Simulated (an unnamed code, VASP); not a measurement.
One calculation of Ta2NbO3, two programs

Contents of INCAR:

```
PREC     = Accurate       # precision mode
ENCUT    = 600            # plane-wave cutoff, eV
EDIFF    = 1E-6           # SCF threshold, eV
ISMEAR   = 0              # smearing method
SIGMA    = 0.1            # smearing width, eV
LREAL    = False          # projectors in reciprocal space
LASPH    = True           # aspherical terms in the spheres
NELM     = 100            # most SCF steps
ALGO     = Normal         # electronic algorithm
ISIF     = 3              # what is computed and relaxed
LWAVE    = False          # write WAVECAR
LCHARG   = False          # write CHGCAR
GGA      = PE             # functional
IBRION   = 2              # ionic algorithm
NSW      = 100            # ionic steps
EDIFFG   = -0.01          # ionic threshold
```

Contents of KPOINTS:

```
regular mesh
0
Gamma
  12 12 12
```

POSCAR

```
Ta2NbO3
1.0
    5.1507438810      0.0000000000      0.0000000000
   -2.5753719405      4.4606750493      0.0000000000
    0.0000000000      0.0000000000      3.2081533363
Ta Nb O
2 1 3
Direct
    0.3333333333      0.6666666667      0.0000000000
    0.6666666667      0.3333333333      0.0000000000
    0.0000000000      0.0000000000      0.0000000000
    0.5000000000      0.0000000000      0.5000000000
    0.5000000000      0.5000000000      0.5000000000
    0.0000000000      0.5000000000      0.5000000000
```

Input for the unnamed code:

```yaml
crystal:
  lattice:
    - [5.150743881, 0.0, 0.0]
    - [-2.5753719405, 4.4606750493, 0.0]
    - [0.0, 0.0, 3.2081533363]
  atoms:
    - { symbol: Ta, position: [0.3333333333, 0.6666666667, 0.0] }
    - { symbol: Ta, position: [0.6666666667, 0.3333333333, 0.0] }
    - { symbol: Nb, position: [0.0, 0.0, 0.0] }
    - { symbol: O, position: [0.5, 0.0, 0.5] }
    - { symbol: O, position: [0.5, 0.5, 0.5] }
    - { symbol: O, position: [0.0, 0.5, 0.5] }
basis:
  ecutwfc: 420
kpoints:
  mp_grid: { grid: [12, 12, 12] }
hamiltonian:
  xc: pbe
scf:
  occupations: { method: gaussian, width: 0.1 }
output:
  forces: true
  stress: true
  eigenvalues: true
  write_density: true
  write_potential: true
  elf: true
  volumetric_format: npy
relax:
  adjacent_minimum: "off"
  f_tol: 0.01
  max_steps: 80
  cell: { stress_tol: 0.05 }
```

Change from the starting cell: species swapped into the DyCo3B2 type (P6/mmm, No. 191).

Alike in both runs: task relaxation of cell and atoms; functional PBE; k mesh 12 × 12 × 12; occupations gaussian, width 0.1 eV; no spin polarisation.

|  | VASP | unnamed code |
| --- | --- | --- |
| version | VASP 6.6.1 | unnamed code |
| potentials or method | VASP PAW PBE potentials, release 64 (Ta_pv, Nb_sv, O) | scalar-relativistic, plane waves, PAW |
| plane-wave cutoff (eV) | 600 | 420 |
| valence electrons in the cell | 53 | 57 |

|  | VASP | unnamed code | unnamed code less VASP |
| --- | --- | --- | --- |
| gap on the k mesh at the Fermi level, each at its own relaxed structure (eV) | none | none | - |
| relaxed volume (Å³/atom) | 12.30 | 12.28 | -0.014 |
| relaxed length of the cell vector where the two differ most in proportion (Å) | 3.222 | 3.218 | -0.0036 |

A gap of «none» marks a metal or a gap that the smearing closes. VASP's potentials hold 53 valence electrons a cell and the unnamed code's 57, so a difference there can come from the potentials and not from the codes.

Spin-orbit coupling is off throughout.

How long it took:

|  | unnamed code | VASP |
| --- | --- | --- |
| wall time | 52 s | not given |
| run on | 1 thread | 1 core |
| processor | Intel Xeon 6975P-C (Granite Rapids) | Intel Xeon Platinum 8175M (Skylake/Cascade Lake) |
| launch command | `dft run input.yaml --threads 1 --pin off --max-ram 2560MiB --backend cpu --events-out ev --progress --plain --runs-dir out` | `mpirun -np 1 vasp_std > vasp.out` |

Each time is that of a single run on a host shared with other jobs, which can slow it. The unnamed code's time covers its whole relaxation, of 5 steps. The unnamed code was a development build.
